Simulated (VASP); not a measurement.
Set up this calculation in VASP 6.6.1, as the native input.

```yaml
Task: single point
Functional: PBEsol
Potentials_or_basis: VASP PAW PBE potentials, release 64 (O, Li_sv)
Cutoff: 520 eV
k_mesh: 10 × 10 × 10
Occupations: fermi-dirac, width 0.05 eV
Spin: no spin polarisation
Dipole_correction: no
Further_INCAR_settings: ALGO = Normal; EDIFF = 1e-06; NBANDS = 13
```

The structure of Li2O lies in POSCAR:

```
Li2O
1.0
    0.0000000000      2.3268543819      2.3268543819
    2.3268543819      0.0000000000      2.3268543819
    2.3268543819      2.3268543819      0.0000000000
O Li
1 2
Direct
   -0.0148270000      0.0070780000      0.0158070000
    0.2570830000      0.2347420000      0.2750520000
    0.7512980000      0.7399790000      0.7535160000
```

This cell differs from its parent crystal: atoms moved at random.

These files were run (other wordings do the same):

INCAR

```
SYSTEM = Li2O
  ALGO = Normal
  EDIFF = 1E-6
  ENCUT = 520
  GGA = PS
  ISIF = 2
  ISMEAR = -1
  LASPH = .True.
  LCHARG = .True.
  LELF = .True.
  LREAL = .False.
  LVHAR = .True.
  LWAVE = .False.
  NBANDS = 13
  NELM = 100
  PREC = Accurate
  SIGMA = 0.05
```

KPOINTS

```
k-points
0
Gamma
  10 10 10
  0 0 0
```

Potentials or basis: VASP PAW PBE potentials, release 64 (O, Li_sv).

Launch:

```sh
$ cat potpaw_PBE.64/O/POTCAR potpaw_PBE.64/Li_sv/POTCAR > POTCAR
$ mpirun -np 1 vasp_std > vasp.out
```

It gave:

| Item | Value |
| --- | --- |
| Largest force | 0.311 eV/Å |
| Band gap on the k mesh | 4.71 eV (least direct gap 4.94 eV) |

Caveat: the cell differs from its parent crystal (atoms moved at random); the PAW data sets were made with another functional, which shifts forces and pressure a little.

Wall time 64 s on 1 thread of Intel(R) Xeon(R) Platinum 8559C (Emerald Rapids), with other jobs on the host, peak memory 0.24 GiB.
